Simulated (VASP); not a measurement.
A run of VASP 6.6.1:

INCAR

```
SYSTEM = TaS2
PREC = Accurate
ENCUT = 400
EDIFF = 1E-6
ISMEAR = 0
SIGMA = 0.04
LREAL = .FALSE.
LASPH = .TRUE.
NELM = 120
ALGO = Normal
ISIF = 2
LWAVE = .FALSE.
LCHARG = .TRUE.
LDIPOL = .TRUE.
IDIPOL = 3
DIPOL = 0.5 0.5 0.368
GGA = PS
IVDW = 12
LELF = .TRUE.
LVHAR = .TRUE.
LVACPOTAV = .TRUE.
NBANDS = 18
GGA_COMPAT = .FALSE.
NELMDL = -8
```

KPOINTS

```
Automatic mesh
0
G
  12 12 1
  0 0 0
```

The input POSCAR:

```
TaS2
1.0
    3.2277828047      0.0000000000      0.0000000000
   -1.6138914023      2.7953419068      0.0000000000
    0.0000000000      0.0000000000     24.5200000000
S Ta
2 1
Direct
    0.6666666667      0.3333333333      0.3041032155
    0.6666666667      0.3333333333      0.4326713237
    0.3333333333      0.6666666667      0.3687121482
```

Potentials or basis: VASP PAW PBE potentials, release 64 (S, Ta_pv).

Launch:

```bash
$ cat potpaw_PBE.64/S/POTCAR potpaw_PBE.64/Ta_pv/POTCAR > POTCAR
$ mpirun -np 1 vasp_std > vasp.out
```

Hardware: 1 thread of AMD EPYC 7R13, on a shared host.

How long does it take, and how much memory?

It took 3 min on 1 thread of AMD EPYC 7R13, on a shared host, peak memory 0.26 GiB. Counts: scf iterations 26, k points 19.
